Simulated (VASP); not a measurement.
# P in VASP: single point with PBE

Aim: the single point of P with PBE.

All numbers are computed with VASP 6.6.1; they aren't measurements. Logs are shortened: lines on timing, memory, paths and dates and some standing lists are left out, and cuts for length are marked.

### Step 1. The cell of the first run

The cell holds a slab with vacuum, 14 atoms: a = 3.310 Å, b = 5.880 Å, c = 30.166 Å, α = 90.00°, β = 90.00°, γ = 106.35°.

### Step 2. Single point, PBE

INCAR reads:

```
PREC = Accurate
ENCUT = 520
EDIFF = 1E-7
ISMEAR = 0
SIGMA = 0.05
LREAL = False
LASPH = True
NELM = 100
ALGO = Normal
ISIF = 2
LWAVE = False
LCHARG = False
LDIPOL = True
IDIPOL = 3
DIPOL = 0.5 0.5 0.500
GGA = PE
ISYM = 0
NBANDS = 48
```

KPOINTS reads:

```
Automatic mesh
0
Gamma
  11 6 1
```

POSCAR reads:

```
P
1.0
    3.3104324272      0.0000000000      0.0000000000
   -1.6552162136      5.6427175612      0.0000000000
    0.0000000000      0.0000000000     30.1657179088
P
14
Direct
    0.5940707834      0.1881415669      0.2486266040
    0.0940707834      0.1881415669      0.2980999607
    0.9059292166      0.8118584331      0.3241721765
    0.4059292166      0.8118584331      0.3736455332
    0.5940707834      0.1881415669      0.3997177491
    0.0940707834      0.1881415669      0.4491911058
    0.9059292166      0.8118584331      0.4752633217
    0.4059292166      0.8118584331      0.5247366783
    0.5940707834      0.1881415669      0.5508088942
    0.0940707834      0.1881415669      0.6002822509
    0.9059292166      0.8118584331      0.6263544668
    0.4059292166      0.8118584331      0.6758278235
    0.5940707834      0.1881415669      0.7019000393
    0.0940707834      0.1881415669      0.7513733960
```

Potentials or basis: VASP PAW PBE potentials, release 64 (P).

On the command line:

```sh
$ cat potpaw_PBE.64/P/POTCAR > POTCAR
$ mpirun -np 1 vasp_std > vasp.out
```

OUTCAR:

```text
PREC = Accurate
   ENCUT = 520
   EDIFF = 1E-7
   ISMEAR = 0
   LREAL = False
   LASPH = True
   NELM = 100
   ISIF = 2
   GGA = PE
   ISYM = 0

 ion  position               nearest neighbor table
   1  0.594  0.188  0.249-   2 2.23   2 2.23
   2  0.094  0.188  0.298-   1 2.23   1 2.23   3 2.26
   3  0.906  0.812  0.324-   4 2.23   4 2.23   2 2.26
   4  0.406  0.812  0.374-   3 2.23   3 2.23   5 2.26
   5  0.594  0.188  0.400-   6 2.23   6 2.23   4 2.26
   6  0.094  0.188  0.449-   5 2.23   5 2.23   7 2.26
   7  0.906  0.812  0.475-   8 2.23   8 2.23   6 2.26
   8  0.406  0.812  0.525-   7 2.23   7 2.23   9 2.26
   9  0.594  0.188  0.551-  10 2.23  10 2.23   8 2.26
  10  0.094  0.188  0.600-   9 2.23   9 2.23  11 2.26
  11  0.906  0.812  0.626-  12 2.23  12 2.23  10 2.26
  12  0.406  0.812  0.676-  11 2.23  11 2.23  13 2.26
  13  0.594  0.188  0.702-  14 2.23  14 2.23  12 2.26
  14  0.094  0.188  0.751-  13 2.23  13 2.23

IMPORTANT INFORMATION: All symmetrisations will be switched off!
NOSYMM: (Re-)initialisation of all symmetry stuff for point group C_1.

----------------------------------------------------------------------------------------

                                     Primitive cell

  volume of cell :     563.4906

  direct lattice vectors                    reciprocal lattice vectors
     3.310432427  0.000000000  0.000000000     0.302075340  0.088609787  0.000000000
    -1.655216214  5.642717561  0.000000000     0.000000000  0.177219574  0.000000000
     0.000000000  0.000000000 30.165717909     0.000000000  0.000000000  0.033150214

  length of vectors
     3.310432427  5.880476357 30.165717909     0.314803439  0.177219574  0.033150214

  position of ions in fractional coordinates (direct lattice)
     0.594070783  0.188141567  0.248626604
     0.094070783  0.188141567  0.298099961
     0.905929217  0.811858433  0.324172176
     0.405929217  0.811858433  0.373645533
     0.594070783  0.188141567  0.399717749
     0.094070783  0.188141567  0.449191106
     0.905929217  0.811858433  0.475263322
     0.405929217  0.811858433  0.524736678
     0.594070783  0.188141567  0.550808894
     0.094070783  0.188141567  0.600282251
     0.905929217  0.811858433  0.626354467
     0.405929217  0.811858433  0.675827824
     0.594070783  0.188141567  0.701900039
     0.094070783  0.188141567  0.751373396

  ion indices of the primitive-cell ions
   primitive index   ion index
                 1           1
                 2           2
                 3           3
                 4           4
                 5           5
                 6           6
                 7           7
                 8           8
                 9           9
                10          10
                11          11
                12          12
                13          13
                14          14

----------------------------------------------------------------------------------------

 KPOINTS: Automatic mesh

Automatic generation of k-mesh.
 Grid dimensions read from file:
 generate k-points for:   11    6    1

 Generating k-lattice:

  Cartesian coordinates                     Fractional coordinates (reciprocal lattice)
     0.027461395  0.008055435  0.000000000     0.090909091 -0.000000000  0.000000000
     0.000000000  0.029536596  0.000000000     0.000000000  0.166666667  0.000000000
     0.000000000  0.000000000  0.033150214     0.000000000  0.000000000  1.000000000

  Length of vectors
     0.028618494  0.029536596  0.033150214

  Shift w.r.t. Gamma in fractional coordinates (k-lattice)
     0.000000000  0.000000000  0.000000000

 -----------------------------------------------------------------------------
|                                                                             |
|           W    W    AA    RRRRR   N    N  II  N    N   GGGG   !!!           |
|           W    W   A  A   R    R  NN   N  II  NN   N  G    G  !!!           |
|           W    W  A    A  R    R  N N  N  II  N N  N  G       !!!           |
|           W WW W  AAAAAA  RRRRR   N  N N  II  N  N N  G  GGG   !            |
|           WW  WW  A    A  R   R   N   NN  II  N   NN  G    G                |
|           W    W  A    A  R    R  N    N  II  N    N   GGGG   !!!           |
|                                                                             |
|     Your reciprocal lattice and k-lattice belong to different lattice       |
|     classes:                                                                |
|                                                                             |
|        The reciprocal lattice is base centered orthorhombic,                |
|        whereas your k-lattice is simple monoclinic.                         |
|                                                                             |
|     Results are often still useful ...                                      |
|                                                                             |
 -----------------------------------------------------------------------------

 WARNING: IBZKPT: internal override: KBLOWUP is changed to .FALSE.
      ... skipping the blow-up phase ...

 Subroutine IBZKPT returns following result:
 ===========================================

 Found     34 irreducible k-points:

 Following reciprocal coordinates:
            Coordinates               Weight
  0.000000  0.000000  0.000000      1.000000
  0.090909  0.000000  0.000000      2.000000
  0.181818  0.000000  0.000000      2.000000
  0.272727  0.000000  0.000000      2.000000
  0.363636 -0.000000  0.000000      2.000000
  0.454545  0.000000  0.000000      2.000000
[... 16 lines left out ...]
  0.454545  0.333333  0.000000      2.000000
 -0.454545  0.333333  0.000000      2.000000
 [... further k-points ...]
   k-points           NKPTS =     34   k-points in BZ     NKDIM =     34   number of bands    NBANDS=     48
   number of dos      NEDOS =    301   number of ions     NIONS =     14
   total plane-waves  NPLWV = 301056
   dimension x,y,z NGX =    28 NGY =   48 NGZ =  224
   dimension x,y,z NGXF=    56 NGYF=   96 NGZF=  448
   ions per type =              14
   NGX,Y,Z   is equivalent  to a cutoff of  14.06, 13.57, 12.34 a.u.
   NGXF,Y,Z  is equivalent  to a cutoff of  28.12, 27.14, 24.69 a.u.
 SYSTEM =  unknown system
   PREC   = accura    normal or accurate (medium, high low for compatibility)
   ISTART =      0    job   : 0-new  1-cont  2-samecut
   ICHARG =      2    charge: 1-file 2-atom 10-const
   ISPIN  =      1    spin polarized calculation?
   LNONCOLLINEAR =      F non collinear calculations
   LSORBIT =      F    spin-orbit coupling
   LASPH  =      T    aspherical Exc in radial PAW
   ENCUT  =  520.0 eV  38.22 Ry    6.18 a.u.   6.16 10.93 56.09*2*pi/ulx,y,z
   NELM   =    100;   NELMIN=  2; NELMDL= -5     # of ELM steps
   EDIFF  = 0.1E-06   stopping-criterion for ELM
   LREAL  =      F    real-space projection
   EDIFFG = 0.1E-05   stopping-criterion for IOM
   NSW    =      0    number of steps for IOM
   IBRION =     -1    ionic relax: 0-MD 1-quasi-New 2-CG
   NFREE  =      0    steps in history (QN), initial steepest desc. (CG)
   ISIF   =      2    stress and relaxation
   ISYM   =      0    0-nonsym 1-usesym 2-fastsym
   POTIM  = 0.5000    time-step for ionic-motion
   TEBEG  =    0.0;   TEEND  =   0.0 temperature during run
   PSTRESS=    0.0 pullay stress
   NELECT =      70.0000    total number of electrons
   NUPDOWN=      -1.0000    fix difference up-down
   EMIN   =  10.00;   EMAX   =-10.00  energy-range for DOS
   EFERMI =   0.00;   METHOD = LEGACY
   ISMEAR =     0;   SIGMA  =   0.05  broadening in eV -4-tet -1-fermi 0-gaus
   EFERMI_NEDOS =   21; number of points for ismear=-14 and -15
   IALGO  =     38    algorithm
   IMIX   =      4    mixing-type and parameters
     AMIX     =   0.40;   BMIX     =  1.00
     AMIX_MAG =   1.60;   BMIX_MAG =  1.00
  volume/ion in A,a.u.               =      40.25       271.62
  Fermi-wavevector in a.u.,A,eV,Ry     =   0.816856  1.543633  9.078529  0.667253
  Thomas-Fermi vector in A             =   1.927199
   LORBIT       =      0    0 simple, 1 ext, 2 COOP (PROOUT), +10 PAW based schemes
   GGA     = PE    functional components
   LHFCALC =     F    Hartree Fock is set to
   AEXX    =    0.0000 exact exchange contribution
   IVDW    =     0    specifies the selected vdW correction
   LEPSILON=     F    determine dielectric tensor
   LRPA    =     F    only Hartree local field effects (RPA)
 non-spin polarized calculation
 Gauss-broadening in eV      SIGMA  =   0.05
  energy-cutoff  :      520.00
  volume of cell :      563.49
 maximum number of plane-waves:     15230
 NGX is ok and might be reduce to    28

 dipolmoment           0.000000      0.000000     -0.000002 electrons x Angstroem

 number of electron      69.9999996 magnetization

 dipolmoment           0.000000      0.000000      0.000001 electrons x Angstroem

 Free energy of the ion-electron system (eV)
  ---------------------------------------------------
  ext. energy  EPLUGINS =         0.00000000
  ---------------------------------------------------
  free energy    TOTEN  =       -73.53778929 eV

  energy without entropy =      -73.52703210  energy(sigma->0) =      -73.53241069

 E-fermi :   0.1400     XC(G=0):  -5.4083

 val. band max:        0.1398985357   @ k =   0.2727   0.3333   0.0000
 cond. band min:       0.1454511658   @ k =   0.2727   0.5000   0.0000
 fundamental gap:      0.0055526301
 Fermi energy:         0.1399852112

 k-point     1 :       0.0000    0.0000    0.0000
  band No.  band energies     occupation
      1     -15.0176      2.00000
      2     -14.6158      2.00000
      3     -14.1199      2.00000
      4     -13.5615      2.00000
      5     -12.9972      2.00000
      6     -12.4424      2.00000
[... 39 lines left out ...]
     46       3.1314      0.00000
     47       3.1893      0.00000

 k-point     2 :       0.0909    0.0000    0.0000
  band No.  band energies     occupation
      1     -14.9182      2.00000
      2     -14.5177      2.00000
      3     -14.0236      2.00000
      4     -13.4670      2.00000
      5     -12.9033      2.00000
      6     -12.3467      2.00000
[... 39 lines left out ...]
     46       3.1732      0.00000
     47       3.4540      0.00000

 k-point     3 :       0.1818    0.0000    0.0000
  band No.  band energies     occupation
      1     -14.6222      2.00000
      2     -14.2258      2.00000
      3     -13.7379      2.00000
      4     -13.1877      2.00000
      5     -12.6258      2.00000
      6     -12.0628      2.00000
[... 1039 lines left out ...]
     46       2.9689      0.00000
     47       3.3670      0.00000

 k-point    24 :      -0.4545    0.3333    0.0000
  band No.  band energies     occupation
      1     -12.6874      2.00000
      2     -12.3729      2.00000
      3     -12.0465      2.00000
      4     -11.8259      2.00000
      5     -11.6474      2.00000
      6     -11.6109      2.00000
[... 39 lines left out ...]
     46       2.9788      0.00000
     47       3.2566      0.00000

 [... further k-points ...]

 [bands above 47 left out]

------------------------ aborting loop because EDIFF is reached ----------------------------------------

 vacuum level on the upper side and lower side of the slab       (xc-potential included)        -0.091        -0.091

  FORCE on cell =-STRESS in cart. coord.  units (eV):
  Direction    XX          YY          ZZ          XY          YZ          ZX
  --------------------------------------------------------------------------------------
  -------------------------------------------------------------------------------------
  Total       -3.6999382     -0.3771425     -5.4182101     -0.0008720      0.0000024      0.0000000
  in kB      -10.5200631     -1.0723322    -15.4056391     -0.0024793      0.0000067      0.0000000
  external PRESSURE =      -8.9993448 kB  Pullay stress =       0.0000000 kB

 VOLUME and BASIS-vectors are now :
 -----------------------------------------------------------------------------
  energy-cutoff  :      520.00
  volume of cell :      563.49
      direct lattice vectors                 reciprocal lattice vectors
     3.310432427  0.000000000  0.000000000     0.302075340  0.088609787  0.000000000
    -1.655216214  5.642717561  0.000000000     0.000000000  0.177219574  0.000000000
     0.000000000  0.000000000 30.165717909     0.000000000  0.000000000  0.033150214

 POSITION                                       TOTAL-FORCE (eV/Angst)
 -----------------------------------------------------------------------------------
      1.65522      1.06163      7.50000        -0.000213      0.013878      1.388755
     -0.00000      1.06163      8.99240         0.000114      0.077409     -1.372381
      1.65522      4.58109      9.77889         0.000037     -0.016661      0.161832
      0.00000      4.58109     11.27129        -0.000033      0.051446     -0.049541
      1.65522      1.06163     12.05777         0.000177     -0.277070     -0.028733
     -0.00000      1.06163     13.55017        -0.000118      0.129733     -0.061753
      1.65522      4.58109     14.33666         0.000036      0.021267      0.037310
      0.00000      4.58109     15.82906         0.000036      0.021268     -0.037311
      1.65522      1.06163     16.61555        -0.000118      0.129734      0.061752
     -0.00000      1.06163     18.10795         0.000177     -0.277074      0.028733
      1.65522      4.58109     18.89443        -0.000033      0.051449      0.049538
      0.00000      4.58109     20.38683         0.000037     -0.016664     -0.161835
      1.65522      1.06163     21.17332         0.000114      0.077402      1.372397
     -0.00000      1.06163     22.66572        -0.000213      0.013883     -1.388763
 -----------------------------------------------------------------------------------
    total drift:                               -0.000172      0.000026      0.000003

  FREE ENERGIE OF THE ION-ELECTRON SYSTEM (eV)
  ---------------------------------------------------
  free  energy   TOTEN  =       -73.5377892910 eV

  energy  without entropy=      -73.5270320986  energy(sigma->0) =      -73.53241069

 vacuum level on the upper side and lower side of the slab         5.351         5.351
```

It took 79 min on 1 thread of Intel Xeon 8259CL, shared host; peak memory 1 GiB.

Results:

```yaml
Free_energy: -73.5378 eV
Largest_force: 1.389 eV/Å
Band_gap_on_the_k_mesh: zero (bands 35 and 36 overlap by 0.40 eV)
```

Forces on the atoms (eV/Å):
```
P    0.000  0.014  1.389
P    0.000  0.077 -1.372
P    0.000 -0.017  0.162
P    0.000  0.051 -0.050
P    0.000 -0.277 -0.029
P    0.000  0.130 -0.062
P    0.000  0.021  0.037
P    0.000  0.021 -0.037
P    0.000  0.130  0.062
P    0.000 -0.277  0.029
P    0.000  0.051  0.050
P    0.000 -0.017 -0.162
P    0.000  0.077  1.372
P    0.000  0.014 -1.389
```
